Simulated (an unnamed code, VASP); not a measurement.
Al2GaN3: VASP beside the unnamed code

File INCAR:

```
PREC = Accurate ; ENCUT = 520
EDIFF = 1E-6 ; ISMEAR = 0
SIGMA = 0.1 ; LREAL = False
LASPH = True ; NELM = 60
ALGO = Normal ; ISIF = 2
LWAVE = False ; LCHARG = True
GGA = PE ; LELF = True
LVHAR = True ; NBANDS = 46
```

KPOINTS

```
regular mesh
0
Gamma
  3 3 4
```

POSCAR

```
Al2GaN3
1.0
    5.8340092000      0.0000000000      0.0000000000
   -2.9170046000      5.0524001700      0.0000000000
    0.0000000000      0.0000000000      5.4718453500
Al Ga N
4 2 6
Direct
    0.6666666700      0.0000000000      0.0000000000
    0.3333333300      0.3333333300      0.0000000000
    0.0000000000      0.6666666700      0.0000000000
    0.0000000000      0.0000000000      0.5000000000
    0.6666666700      0.3333333300      0.5000000000
    0.3333333300      0.6666666700      0.5000000000
    0.6666666700      0.0000000000      0.3750000000
    0.3333333300      0.3333333300      0.3750000000
    0.0000000000      0.6666666700      0.3750000000
    0.0000000000      0.0000000000      0.8750000000
    0.6666666700      0.3333333300      0.8750000000
    0.3333333300      0.6666666700      0.8750000000
```

Input for the unnamed code:

```yaml
crystal:
  lattice:
    - [5.8340092, 0.0, 0.0]
    - [-2.9170046, 5.05240017, 0.0]
    - [0.0, 0.0, 5.47184535]
  atoms:
    - { symbol: Al, position: [0.66666667, 0.0, 0.0] }
    - { symbol: Al, position: [0.33333333, 0.33333333, 0.0] }
    - { symbol: Al, position: [0.0, 0.66666667, 0.0] }
    - { symbol: Al, position: [0.0, 0.0, 0.5] }
    - { symbol: Ga, position: [0.66666667, 0.33333333, 0.5] }
    - { symbol: Ga, position: [0.33333333, 0.66666667, 0.5] }
    - { symbol: "N", position: [0.66666667, 0.0, 0.375] }
    - { symbol: "N", position: [0.33333333, 0.33333333, 0.375] }
    - { symbol: "N", position: [0.0, 0.66666667, 0.375] }
    - { symbol: "N", position: [0.0, 0.0, 0.875] }
    - { symbol: "N", position: [0.66666667, 0.33333333, 0.875] }
    - { symbol: "N", position: [0.33333333, 0.66666667, 0.875] }
basis:
  ecutwfc: 420
kpoints:
  mp_grid: { grid: [3, 3, 4] }
hamiltonian:
  xc: pbe
scf:
  occupations: { method: gaussian, width: 0.1 }
  lower_state_search: "off"
output:
  forces: true
  stress: true
  eigenvalues: true
```

Alike in both runs: task single point; functional PBE; k mesh 3 × 3 × 4; occupations gaussian, width 0.1 eV; no spin polarisation.

|  | VASP | unnamed code |
| --- | --- | --- |
| version | VASP 6.6.1 | unnamed code |
| potentials or method | VASP PAW PBE potentials, release 64 (Al, Ga_d, N) | scalar-relativistic, plane waves, PAW |
| plane-wave cutoff (eV) | 520 | 420 |
| valence electrons in the cell | 68 | 68 |

|  | VASP | unnamed code | unnamed code less VASP |
| --- | --- | --- | --- |
| gap on the k mesh at the Fermi level (eV) | 1.72 | 1.72 | +0.002 |
| least direct gap on the mesh (eV) | 1.72 | 1.72 | +0.002 |
| pressure (GPa) | -24.5 | -24.5 | +0.04 |
| traceless stress, the component that is largest in VASP (GPa) | -0.09 | -0.10 | -0.008 |
| rms of the force components (eV/Å) | 0.317 | 0.308 | -0.0093 |

Atom by atom the forces differ by 0.010 eV/Å (rms over components).

Run times:

|  | VASP | unnamed code |
| --- | --- | --- |
| wall time | not given | 7.3 s |
| run on | 1 core | 1 thread |
| processor | Intel Xeon 6975P-C (Granite Rapids) | Arm Neoverse V1 |
| launch command | `mpirun -np 1 vasp_std > vasp.out` | `dft run input.yaml --threads 1 --pin off --max-ram 2560MiB --backend cpu --events-out ev --progress --plain --runs-dir out` |

Each run was timed once on a shared host, so it is rough. A time includes anything else that the run computed. The unnamed code was a development build.
